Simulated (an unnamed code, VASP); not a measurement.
**GaH3C2 in VASP and in the unnamed code**

```
CELL_PARAMETERS angstrom
4.63551 0.00000 0.00000
-2.31775 4.01447 0.00000
0.00000 0.00000 2.23504
ATOMIC_POSITIONS crystal
Ga 0.00000 0.00000 0.00000
H 0.50000 0.00000 0.50000
H 0.50000 0.50000 0.50000
H 0.00000 0.50000 0.50000
C 0.33333 0.66667 0.00000
C 0.66667 0.33333 0.00000
```

Change from the starting cell: species swapped into the TbCo3B2 type (P6/mmm, No. 191).

Alike in both runs: functional PBE; k mesh 12 × 12 × 16; occupations gaussian, width 0.1 eV; no spin polarisation.

The unnamed code relaxed the structure, and its values are those at the end. VASP's run is a single point on that final structure, the one shown.

```csv
,VASP,unnamed code
version,VASP 6.6.1,unnamed code
potentials or method,"VASP PAW PBE potentials, release 64 (Ga_d, H, C)","scalar-relativistic, plane waves, PAW"
plane-wave cutoff (eV),520,420
valence electrons in the cell,24,24
```

```csv
,VASP,unnamed code,unnamed code less VASP
gap on the k mesh at the Fermi level (eV),none,none,-
pressure (GPa),0.0,0.0,+0.04
```

A gap of «none» marks a metal or a gap that the smearing closes.

Time and hardware:

- unnamed code: 34 s of wall time on 1 thread of an Intel Xeon Platinum 8375C (Ice Lake), started by `dft run input.yaml --threads 1 --pin off --max-ram 2048MiB --backend cpu --events-out ev --progress --plain --runs-dir out`.

Each time is that of a single run on a host shared with other jobs, which can slow it. The unnamed code's time covers its whole relaxation, of 6 steps. The unnamed code was a development build. These times show the scale of the cost.
